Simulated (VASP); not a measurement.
Write the native input for VASP 6.6.1 that does the following.

* Task: single point
* Functional: PBE
* Potentials or basis: VASP PAW PBE potentials, release 64 (Pb_d, S)
* Cutoff: 500 eV
* k mesh: 10 × 10 × 10
* Occupations: gaussian, width 0.02 eV
* Spin: no spin polarisation
* Dipole correction: no
* Further INCAR settings: ALGO = Normal; EDIFF = 1e-06; NBANDS = 17

The structure of PbS lies in POSCAR:

```
PbS
1.0
    0.0000000000      3.0044370258      3.0044370258
    3.0044370258      0.0000000000      3.0044370258
    3.0044370258      3.0044370258      0.0000000000
Pb S
1 1
Direct
    0.0000000000      0.0000000000      0.0000000000
    0.5000000000      0.5000000000      0.5000000000
```

One way to write it, as run:

INCAR

```
PREC = Accurate
ENCUT = 500
EDIFF = 1E-6
ISMEAR = 0
SIGMA = 0.02
LREAL = F
LASPH = T
NELM = 120
ALGO = Normal
ISIF = 2
LWAVE = F
LCHARG = T
GGA = PE
LELF = T
LVHAR = T
NBANDS = 17
GGA_COMPAT = F
```

KPOINTS

```
regular mesh
0
Gamma
  10 10 10
```

Potentials or basis: VASP PAW PBE potentials, release 64 (Pb_d, S).

The run is started by

```console
$ cat potpaw_PBE.64/Pb_d/POTCAR potpaw_PBE.64/S/POTCAR > POTCAR
$ mpirun -np 1 vasp_std > vasp.out
```

Results of the run:

```
Pressure               : -0.1 GPa
Band gap on the k mesh : 0.50 eV
```

Caveat: spin-orbit coupling is left out, which moves the levels of the heavy elements.

It took 36 s on 1 thread of Intel Xeon 8481C (shared host), peak memory 0.19 GiB.
